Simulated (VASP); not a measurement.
# Cd2TeO: single point with PBE

The system is Cd2TeO.

```
CELL_PARAMETERS angstrom
4.36881 0.00000 0.00000
0.00000 1.65965 6.09722
0.00000 -1.65965 6.09722
ATOMIC_POSITIONS crystal
Cd 0.00000 0.82179 0.82179
Cd 0.50000 0.21567 0.21567
Te 0.50000 0.49814 0.49814
O 0.00000 0.46440 0.46440
```

The cell was generated, and may not be a known phase.

```yaml
Program: VASP 6.6.1
Task: single point
Functional: PBE
Potentials_or_basis: VASP PAW PBE potentials, release 64 (Cd, Te, O)
Cutoff: 600 eV
k_mesh: 3 × 4 × 4
Occupations: gaussian, width 0.15 eV
Spin: no spin polarisation
```

The pressure is 0.0 GPa, the largest force is 0.064 eV/Å and the band gap on the k mesh is zero (bands 18 and 19 overlap by 2.22 eV).

Forces on the atoms (eV/Å):
```
Cd   0.000  0.000 -0.046
Cd   0.000  0.000 -0.049
Te   0.000  0.000  0.064
O    0.000  0.000  0.031
```

Stress tensor (GPa, compression positive):
```
-0.05  0.00  0.00
 0.00 -0.02  0.00
 0.00  0.00  0.11
```

Levels at points of the mesh, in eV from the Fermi level:
```tsv
k point	band 14	band 15	band 16	band 17	band 18	band 19	band 20	band 21	band 22	band 23
(0.00, 0.00, 0.00)	-5.72	-4.51	-2.47	-1.35	2.09	2.58	3.48	4.15	5.79	5.97
(0.00, 0.50, 0.00)	-5.77	-4.12	-2.49	-1.63	-0.63	0.55	2.92	4.88	5.17	5.79
(0.00, 0.50, 0.50)	-6.30	-2.76	-2.50	-0.96	1.77	1.96	2.50	3.98	5.07	6.17
```

Wall time 110 s on 1 thread of Intel(R) Xeon(R) Processor (Emerald Rapids), with other jobs on the host, peak memory 0.3 GiB.

Caveat: the k points lie up to 0.49 Å⁻¹ apart, too coarse for converged energies and pressures of a metal; spin-orbit coupling is left out, which moves the levels of the heavy elements.
